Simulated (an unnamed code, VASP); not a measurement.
# Mg2SO: VASP beside the unnamed code

```xyz
4
Lattice="3.8077 0.0000 0.0000 -1.9039 3.2976 0.0000 0.0000 0.0000 3.9664" Properties=species:S:1:pos:R:3 pbc="T T T"
Mg    0.0000    2.1984    0.0000
Mg    1.9039    1.0992    0.0000
S     0.0000    0.0000    1.9832
O     0.0000    0.0000    0.0000
```

Alike in both runs: task relaxation of cell and atoms; functional PBE; k mesh 6 × 6 × 4; occupations gaussian, width 0.1 eV; no spin polarisation.

|  | VASP | unnamed code |
| --- | --- | --- |
| version | VASP 6.6.1 | unnamed code |
| potentials or method | VASP PAW PBE potentials, release 64 (Mg, S, O) | scalar-relativistic, plane waves, PAW |
| plane-wave cutoff (eV) | 600 | 420 |
| valence electrons in the cell | 16 | 32 |

VASP gave:

```
gap on the k mesh at the Fermi level, each at its own relaxed structure (eV)  : none
relaxed volume (Å³/atom)                                                      : 18.76
relaxed length of the cell vector where the two differ most in proportion (Å) : 4.471
```

Problem. Estimate the unnamed code's values.

Solution. gap on the k mesh at the Fermi level, each at its own relaxed structure (eV): none; relaxed volume (Å³/atom): 18.92; relaxed length of the cell vector where the two differ most in proportion (Å): 4.489.

A gap of «none» marks a metal or a gap that the smearing closes. VASP's potentials hold 16 valence electrons a cell and the unnamed code's 32, so a difference there can come from the potentials and not from the codes.

The k mesh is coarse, so the values compare programs but aren't converged. Noted on VASP's run: the volume moved by over 15 %.

Run times:

|  | VASP | unnamed code |
| --- | --- | --- |
| wall time | not given | 17 s |
| run on | 1 core | 1 thread |
| processor | Intel Xeon Platinum 8375C (Ice Lake) | Arm Neoverse V1 |
| launch command | `mpirun -np 1 vasp_std > vasp.out` | `dft run input.yaml --threads 1 --pin off --max-ram 2048MiB --backend cpu --events-out ev --progress --plain --runs-dir out` |

Each run was timed once on a shared host, so it is rough. The unnamed code's time covers its whole relaxation, of 10 steps. The unnamed code was a development build.
